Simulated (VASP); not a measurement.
Write the native input for VASP 6.6.1 that does the following.

```yaml
Task: single point
Functional: PBE
Potentials_or_basis: VASP PAW PBE potentials, release 64 (Ti_sv, B)
Cutoff: 500 eV
k_mesh: 14 × 14 × 11
Occupations: fermi-dirac, width 0.05 eV
Spin: no spin polarisation
Dipole_correction: no
Further_INCAR_settings: ALGO = Normal; EDIFF = 1e-06; NBANDS = 16
```

The structure of TiB2 lies in POSCAR:

```
TiB2
1.0
    3.0300806594      0.0000000000      0.0000000000
   -1.5150403297      2.6241268266      0.0000000000
    0.0000000000      0.0000000000      3.2199223985
Ti B
1 2
Direct
    0.0000000000      0.0000000000      0.0000000000
    0.3333333333      0.6666666667      0.5000000000
    0.6666666667      0.3333333333      0.5000000000
```

The input as run:

INCAR

```
SYSTEM = TiB2
PREC = Accurate
ENCUT = 500
EDIFF = 1E-6
ISMEAR = -1
SIGMA = 0.05
LREAL = .FALSE.
LASPH = .TRUE.
NELM = 120
ALGO = Normal
ISIF = 2
LWAVE = .FALSE.
LCHARG = .FALSE.
GGA = PE
NBANDS = 16
GGA_COMPAT = .FALSE.
```

KPOINTS

```
regular mesh
0
G
  14 14 11
  0 0 0
```

Potentials or basis: VASP PAW PBE potentials, release 64 (Ti_sv, B).

Command:

```bash
$ cat potpaw_PBE.64/Ti_sv/POTCAR potpaw_PBE.64/B/POTCAR > POTCAR
$ mpirun -np 1 vasp_std > vasp.out
```

It gave:

| Property | Result |
| --- | --- |
| Pressure | 0.9 GPa |
| Band gap on the k mesh | zero (bands 9 and 10 overlap by 0.64 eV) |

Run time: 23 s on 1 thread of Intel(R) Xeon(R) Processor (Emerald Rapids) (shared host), peak memory 0.18 GiB.
